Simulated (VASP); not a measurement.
Input of a VASP 6.6.1 run:

The input INCAR:

```
PREC     = Accurate       # precision mode
ENCUT    = 500            # plane-wave cutoff, eV
EDIFF    = 1E-6           # SCF threshold, eV
ISMEAR   = 0              # smearing method
SIGMA    = 0.1            # smearing width, eV
LREAL    = F              # projectors in reciprocal space
LASPH    = T              # aspherical terms in the spheres
NELM     = 120            # most SCF steps
ALGO     = Normal         # electronic algorithm
ISIF     = 2              # what is computed and relaxed
LWAVE    = F              # write WAVECAR
LCHARG   = F              # write CHGCAR
GGA      = PS             # functional
IVDW     = 13             # dispersion correction
NBANDS   = 12             # bands
GGA_COMPAT= F
```

KPOINTS

```
Automatic mesh
0
Gamma
  18 18 18
```

File POSCAR:

```
Au
1.0
    0.0000000000      2.0286924495      2.0286924495
    2.0286924495      0.0000000000      2.0286924495
    2.0286924495      2.0286924495      0.0000000000
Au
1
Direct
    0.0000000000      0.0000000000      0.0000000000
```

Potentials or basis: VASP PAW PBE potentials, release 64 (Au).

Run with:

```console
$ cat potpaw_PBE.64/Au/POTCAR > POTCAR
$ mpirun -np 1 vasp_std > vasp.out
```

(1) What does it give for the band gap on the k mesh?

(2) Predict the dispersion energy per atom.

(3) Predict the pressure.

## Answers

(1) zero (an odd number of electrons rules out a gap without spin polarisation).

(2) -0.404 eV.

(3) -0.3 GPa.

Caveat: the PAW data sets were made with another functional, which shifts forces and pressure a little; spin-orbit coupling is left out, which moves the levels of the heavy elements.

Cost: the PBEsol+D4 single point behind this took 24 s of wall time on one MPI rank of Intel Xeon 8481C. The host was shared with other jobs, which can slow a run.
